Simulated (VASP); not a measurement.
LiSn2:

```
CELL_PARAMETERS angstrom
5.08256 0.00000 0.00000
-2.54128 4.40162 0.00000
0.00000 0.00000 3.48192
ATOMIC_POSITIONS crystal
Li 0.00000 0.00000 0.50000
Sn 0.33333 0.66667 0.00000
Sn 0.66667 0.33333 0.00000
```

The cell was generated, and may not be a known phase.

* Program: VASP 6.6.1
* Task: relaxation of cell and atoms
* Functional: PBE
* Potentials or basis: VASP PAW PBE potentials, release 64 (Li_sv, Sn_d)
* Cutoff: 600 eV
* k mesh: 6 × 6 × 6
* Occupations: gaussian, width 0.1 eV
* Spin: no spin polarisation

At the start: pressure 0.2 GPa; volume 25.97 Å³/atom.

Question: Where does the relaxation end?

Answer: Over 9 steps the energy falls by 81.2 meV/atom and the volume is 24.77 Å³/atom (-4.6 %); space group P6/mmm (No. 191, to 0.1 Å) before and after.

The path:
| step | energy change (eV) | largest force (eV/Å) | pressure (GPa) | volume (Å³) |
| --- | --- | --- | --- | --- |
| 1 | 0.0000 | 0.0000 | 0.16 | 77.90 |
| 2 | -0.1895 | 0.0000 | -1.22 | 78.06 |
| 3 | -0.2157 | 0.0000 | -1.49 | 78.05 |
| 4 | -0.2149 | 0.0000 | -1.78 | 77.96 |
| 5 | -0.2233 | 0.0000 | -1.63 | 78.02 |
| 6 | -0.2428 | 0.0000 | -0.31 | 74.76 |
| 7 | -0.2429 | 0.0000 | -0.10 | 74.40 |
| 8 | -0.2429 | 0.0000 | -0.18 | 74.47 |
| 9 | -0.2437 | 0.0000 | -0.02 | 74.30 |

Final structure:
```
Li Sn
1.0
     5.21528    0.00000    0.00000
    -2.60764    4.51657    0.00000
     0.00000    0.00000    3.15450
Li Sn
1 2
Direct
  0.00000 0.00000 0.50000
  0.33333 0.66667 0.00000
  0.66667 0.33333 0.00000
```

Caveat: the cutoff is under 1.25 times the usual one of these potentials, so pressure, stress and relaxed cells hold a basis-set (Pulay) error.

The PBE cell relaxation behind this (3 atoms in its input) needed 2.3 min on one MPI rank of Intel Xeon 6975P-C (Granite Rapids). Command: `mpirun -np 1 vasp_std > vasp.out`. The host was shared with other jobs.
